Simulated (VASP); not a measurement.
A run of VASP 6.6.1:

Contents of INCAR:

```
SYSTEM = BiTe
PREC = Accurate
ENCUT = 500
EDIFF = 1E-6
ISMEAR = -1
SIGMA = 0.05
LREAL = .False.
LASPH = .True.
NELM = 120
ALGO = Normal
ISIF = 2
LWAVE = .False.
LCHARG = .True.
GGA = PS
LELF = .True.
LVHAR = .True.
NBANDS = 18
GGA_COMPAT = .False.
```

The input KPOINTS:

```
Automatic mesh
0
Gamma
  7 7 7
  0 0 0
```

The input POSCAR:

```
BiTe
1.0
    2.5196160837      1.4547010242      3.3172919545
   -2.5196160837      1.4547010242      3.3172919545
    0.0000000000     -2.9094020484      3.3172919545
Bi Te
1 1
Direct
    0.5000000000      0.5000000000      0.5000000000
    0.0000000000      0.0000000000      0.0000000000
```

Potentials or basis: VASP PAW PBE potentials, release 64 (Bi_d, Te).

Run with:

```console
$ cat potpaw_PBE.64/Bi_d/POTCAR potpaw_PBE.64/Te/POTCAR > POTCAR
$ mpirun -np 1 vasp_std > vasp.out
```

Hardware: 1 thread of Intel Xeon 8481C, with other jobs on the host.

Q: Estimate the wall time of this run.

A: It took 26 s on 1 thread of Intel Xeon 8481C, on a shared host, peak memory 0.21 GiB. Counts: scf iterations 13, k points 44.
